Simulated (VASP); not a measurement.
Set up this calculation in VASP 6.6.1, as the native input.

```
Task                   : single point
Functional             : r2SCAN
Potentials or basis    : VASP PAW PBE potentials, release 64 (Cr_pv, S, Se)
Cutoff                 : 440 eV
k mesh                 : 9 × 9 × 1
Occupations            : fermi-dirac, width 0.02 eV
Spin                   : no spin polarisation
Dipole correction      : yes
Further INCAR settings : ALGO = Normal; EDIFF = 1e-06; NBANDS = 19
```

The system is CrSeS, a slab with vacuum.

```xyz
3
Lattice="3.1547 0.0000 0.0000 -1.5773 2.7320 0.0000 0.0000 0.0000 29.8098" Properties=species:S:1:pos:R:3 pbc="T T T"
Cr    0.0000    0.0000    9.0804
S     0.0000    1.8214   10.4584
Se    1.5773    0.9107    7.4612
```

These files were run (other wordings do the same):

POSCAR

```
CrSeS
1.0
    3.1546771765      0.0000000000      0.0000000000
   -1.5773385883      2.7320305755      0.0000000000
    0.0000000000      0.0000000000     29.8097977360
Cr S Se
1 1 1
Direct
    0.0000000000      0.0000000000      0.3046118956
    0.3333333333      0.6666666667      0.3508381241
    0.6666666667      0.3333333333      0.2502924560
```

INCAR.step1

```
SYSTEM = CrSeS
  PREC = Accurate
  ENCUT = 440
  ISMEAR = -1
  SIGMA = 0.02
  LREAL = .FALSE.
  LASPH = .TRUE.
  NELM = 120
  LDIPOL = .TRUE.
  IDIPOL = 3
  DIPOL = 0.5 0.5 0.302
  NBANDS = 19
  GGA = PE
  ALGO = Normal
  EDIFF = 1E-5
  LWAVE = .TRUE.
  LCHARG = .FALSE.
  GGA_COMPAT = .FALSE.
  NELMDL = -8
```

INCAR.step2

```
SYSTEM = CrSeS
  PREC = Accurate
  ENCUT = 440
  EDIFF = 1E-6
  ISMEAR = -1
  SIGMA = 0.02
  LREAL = .FALSE.
  LASPH = .TRUE.
  NELM = 120
  ALGO = Normal
  ISIF = 2
  LWAVE = .FALSE.
  LCHARG = .TRUE.
  LDIPOL = .TRUE.
  IDIPOL = 3
  DIPOL = 0.5 0.5 0.302
  METAGGA = R2SCAN
  LMIXTAU = .TRUE.
  LELF = .TRUE.
  LVHAR = .TRUE.
  LVACPOTAV = .TRUE.
  NBANDS = 19
  ISTART = 1
  GGA_COMPAT = .FALSE.
```

KPOINTS

```
Automatic mesh
0
G
  9 9 1
  0 0 0
```

Potentials or basis: VASP PAW PBE potentials, release 64 (Cr_pv, S, Se).

Launch:

```sh
$ cat potpaw_PBE.64/Cr_pv/POTCAR potpaw_PBE.64/S/POTCAR potpaw_PBE.64/Se/POTCAR > POTCAR
$ cp INCAR.step1 INCAR
$ mpirun -np 1 vasp_std > vasp.out
$ cp INCAR.step2 INCAR
$ mpirun -np 1 vasp_std > vasp.out
```

It gave:

The largest force is 0.012 eV/Å, the band gap on the k mesh is zero (filled and empty bands touch) and the work function of the upper face is 5.30 eV. The work function of the lower face is 4.62 eV.

Caveat: the PAW data sets were made with another functional, which shifts forces and pressure a little; the run has no spin polarisation.

It took 5.1 min on 1 thread of Intel Xeon 8481C, with other jobs on the host, peak memory 0.42 GiB.
